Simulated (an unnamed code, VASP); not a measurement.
## Bi2Te3 in VASP and in the unnamed code

The input INCAR:

```
PREC     = Accurate       # precision mode
ENCUT    = 520            # plane-wave cutoff, eV
EDIFF    = 1E-6           # SCF threshold, eV
ISMEAR   = -1             # smearing method
SIGMA    = 0.08           # smearing width, eV
LREAL    = F              # projectors in reciprocal space
LASPH    = T              # aspherical terms in the spheres
NELM     = 100            # most SCF steps
ALGO     = Normal         # electronic algorithm
ISIF     = 2              # what is computed and relaxed
LWAVE    = F              # write WAVECAR
LCHARG   = T              # write CHGCAR
GGA      = PS             # functional
LELF     = T              # ELF
LVHAR    = T            
NBANDS   = 32             # bands
```

The input KPOINTS:

```
Automatic mesh
0
Gamma
  7 7 7
```

The input POSCAR:

```
Bi2Te3
1.0
    2.1710705528      1.2534681681     10.1656700000
   -2.1710705528      1.2534681681     10.1656700000
    0.0000000000     -2.5069363362     10.1656700000
Bi Te
2 3
Direct
    0.4000000000      0.4000000000      0.4000000000
    0.6000000000      0.6000000000      0.6000000000
    0.0000000000      0.0000000000      0.0000000000
    0.2095000000      0.2095000000      0.2095000000
    0.7905000000      0.7905000000      0.7905000000
```

Input for the unnamed code:

```yaml
crystal:
  lattice:
    - [2.1710705528, 1.2534681681, 10.16567]
    - [-2.1710705528, 1.2534681681, 10.16567]
    - [0.0, -2.5069363362, 10.16567]
  atoms:
    - { symbol: Bi, position: [0.4, 0.4, 0.4] }
    - { symbol: Bi, position: [0.6, 0.6, 0.6] }
    - { symbol: Te, position: [0.0, 0.0, 0.0] }
    - { symbol: Te, position: [0.2095, 0.2095, 0.2095] }
    - { symbol: Te, position: [0.7905, 0.7905, 0.7905] }
kpoints:
  mp_grid: { grid: [7, 7, 7] }
  band_path:
    path:
      - [0.0, 0.0, 0.0]
      - [0.5, 0.5, 0.5]
      - [0.8231974093, 0.1768025907, 0.5]
      - [0.5, -0.1768025907, 0.1768025907]
      - [0.5, 0.0, 0.0]
      - [0.0, 0.0, 0.0]
      - [0.3384012953, -0.3384012953, 0.0]
      - [0.6615987047, 0.0, 0.3384012953]
      - [0.5, 0.0, 0.5]
    npoints: 5
scf:
  occupations: { method: fermi_dirac, width: 0.08 }
hamiltonian:
  xc: pbesol
  pseudopotentials: { kind: all_electron, lapw: { basis_error: 0.001 } }
output:
  forces: true
  stress: true
  eigenvalues: true
```

Change from the starting cell: equal xx and yy strain of -1 %.

Alike in both runs: task single point; functional PBEsol; k mesh 7 × 7 × 7; occupations fermi-dirac, width 0.08 eV; no spin polarisation.

|  | VASP | unnamed code |
| --- | --- | --- |
| version | VASP 6.6.1 | unnamed code |
| potentials or method | VASP PAW PBE potentials, release 64 (Bi_d, Te), cutoff 520 eV | all-electron LAPW, scalar-relativistic |

```tsv
	VASP	unnamed code	unnamed code less VASP
pressure (GPa)	0.5	0.5	+0.01
traceless stress, the component that is largest in VASP (GPa)	-0.38	-0.38	-0.001
rms of the force components (eV/Å)	0.006	0.005	-0.0017
```

VASP's potentials were made for PBE, not for PBEsol. Atom by atom the forces differ by 0.007 eV/Å (rms over components). The unnamed code ran all-electron here, and VASP with PAW potentials.

Neither program's run includes spin-orbit coupling.

Time and hardware:

|  | VASP | unnamed code |
| --- | --- | --- |
| wall time | not given | 76 s |
| run on | 1 core | 2 threads |
| processor | Intel Xeon Platinum 8488C (Sapphire Rapids) | Arm Neoverse V1 |
| launch command | `mpirun -np 1 vasp_std > vasp.out` | `dft run input.yaml --threads 2 --pin off --max-ram 8192MiB --backend cpu --events-out ev --progress --plain --runs-dir out` |

Each time is that of a single run on a shared host, so it is rough. A time includes anything else that the run computed. The unnamed code was a development build.
